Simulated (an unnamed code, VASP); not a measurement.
## Two plane-wave programs on AlN

```xyz
4
Lattice="3.0886 0.0000 -0.4633 -1.5443 2.6748 0.2316 -0.7415 0.0000 5.0756" Properties=species:S:1:pos:R:3 pbc="T T T"
Al   -0.0011    1.7832    0.0077
Al    1.1724    0.8916    2.3139
N    -0.2844    1.7832    1.9464
N     0.8892    0.8916    4.2525
```

Change from the starting cell: engineering shear strain xz -0.3000, normal strain along z +0.0267.

Alike in both runs: task relaxation of the atoms; functional LDA; k mesh 9 × 9 × 6; occupations gaussian, width 0.05 eV; no spin polarisation.

|  | VASP | unnamed code |
| --- | --- | --- |
| version | VASP 6.6.1 | unnamed code |
| potentials or method | VASP PAW LDA potentials, release 64 (Al, N) | scalar-relativistic, plane waves, PAW |
| plane-wave cutoff (eV) | 520 | 520 |
| valence electrons in the cell | 16 | 16 |

The unnamed code gave:

```
gap on the k mesh at the Fermi level, each at its own relaxed structure (eV) : 2.79
```

Q: Which values does VASP return?

A: gap on the k mesh at the Fermi level, each at its own relaxed structure (eV): 2.78.

The unnamed code warns that its potentials were made for another functional, while VASP's fit it. LDA's correlation is that of Perdew and Zunger in VASP and of Perdew and Wang (1992) in the unnamed code. The unnamed code's warnings: stress scf threshold loose.

Run times:

|  | VASP | unnamed code |
| --- | --- | --- |
| wall time | not given | 49 s |
| run on | 1 core | 1 thread |
| processor | Intel Xeon 6975P-C (Granite Rapids) | Intel Xeon Platinum 8259CL (Skylake/Cascade Lake) |
| launch command | `mpirun -np 1 vasp_std > vasp.out` | `dft run input.yaml --threads 1 --pin off --max-ram 2048MiB --backend cpu --events-out ev --progress --plain --runs-dir out` |

Each time is that of a single run on a host shared with other jobs, which can slow it. The unnamed code's time covers its whole relaxation, of 7 steps. The unnamed code was a development build. These times show the scale of the cost.
